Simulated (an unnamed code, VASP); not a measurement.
# SiGe2 in VASP and in the unnamed code

```xyz
3
Lattice="0.0000 3.1101 3.1101 3.1101 0.0000 3.1101 3.1101 3.1101 0.0000" Properties=species:S:1:pos:R:3 pbc="T T T"
Si    0.0000    0.0000    0.0000
Ge    4.6652    4.6652    4.6652
Ge    1.5551    1.5551    1.5551
```

Alike in both runs: functional PBE; k mesh 12 × 12 × 12; occupations fermi-dirac, width 0.15 eV; no spin polarisation.

The unnamed code relaxed the structure, and its values are those at the end. VASP's run is a single point on that final structure, the one shown.

```csv
,VASP,unnamed code
version,VASP 6.6.1,unnamed code
potentials or method,"VASP PAW PBE potentials, release 64 (Si, Ge_d)","scalar-relativistic, plane waves, PAW"
plane-wave cutoff (eV),520,420
valence electrons in the cell,32,32
```

```tsv
	VASP	unnamed code	unnamed code less VASP
gap on the k mesh at the Fermi level (eV)	none	none	-
pressure (GPa)	-0.1	0.0	+0.14
```

A gap of «none» marks a metal or a gap that the smearing closes. The functional is the same, so the differences come from potentials, cutoffs and numerics.
